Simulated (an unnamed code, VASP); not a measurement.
KBr in VASP and in the unnamed code

POSCAR

```
KBr
1.0
    0.0000000000      3.2932093678      3.2932093678
    3.2932093678      0.0000000000      3.2932093678
    3.2932093678      3.2932093678      0.0000000000
K Br
1 1
Direct
    0.0000000000      0.0000000000      0.0000000000
    0.5000000000      0.5000000000      0.5000000000
```

INCAR.step1

```
SYSTEM = KBr
PREC = Accurate ; ENCUT = 520
EDIFF = 1E-5 ; ISMEAR = -1
SIGMA = 0.05 ; LREAL = .False.
LASPH = .True. ; NELM = 100
ALGO = Normal ; ISIF = 2
LWAVE = .True. ; LCHARG = .False.
NBANDS = 15 ; GGA = PE
```

The input INCAR.step2:

```
SYSTEM = KBr
PREC = Accurate ; ENCUT = 520
EDIFF = 1E-6 ; ISMEAR = -1
SIGMA = 0.05 ; LREAL = .False.
LASPH = .True. ; NELM = 100
ALGO = Normal ; ISIF = 2
LWAVE = .False. ; LCHARG = .False.
GGA = PE ; LHFCALC = .True.
HFSCREEN = 0.2079 ; PRECFOCK = Normal
NBANDS = 15 ; ISTART = 1
```

KPOINTS

```
regular mesh
0
Gamma
  4 4 4
  0 0 0
```

Input for the unnamed code:

```yaml
crystal:
  lattice:
    - [0.0, 3.293209367847, 3.293209367847]
    - [3.293209367847, 0.0, 3.293209367847]
    - [3.293209367847, 3.293209367847, 0.0]
  atoms:
    - { symbol: K, position: [0.0, 0.0, 0.0] }
    - { symbol: Br, position: [0.5, 0.5, 0.5] }
kpoints:
  mp_grid: { grid: [4, 4, 4] }
hamiltonian:
  xc: hse06
  pseudopotentials: { kind: paw }
scf:
  occupations: { method: fermi_dirac, width: 0.05 }
output:
  forces: true
  stress: true
  eigenvalues: true
```

Alike in both runs: task single point; functional HSE06; k mesh 4 × 4 × 4; occupations fermi-dirac, width 0.05 eV; no spin polarisation.

|  | VASP | unnamed code |
| --- | --- | --- |
| version | VASP 6.6.1 | unnamed-code development build |
| potentials or method | VASP PAW PBE potentials, release 64 (K_sv, Br), cutoff 520 eV | plane waves, PAW datasets (generated soft set 1) |
| valence electrons in the cell | 16 | 16 |

|  | VASP | unnamed code | unnamed code less VASP |
| --- | --- | --- | --- |
| gap on the k mesh at the Fermi level (eV) | 5.62 | 5.62 | 0.000 |

The functional is the same, so the differences come from potentials, cutoffs and numerics. The unnamed code's warnings: stress exchange threshold loose, stress scf threshold loose.

Command: `mpirun -np 1 vasp_std > vasp.out`.
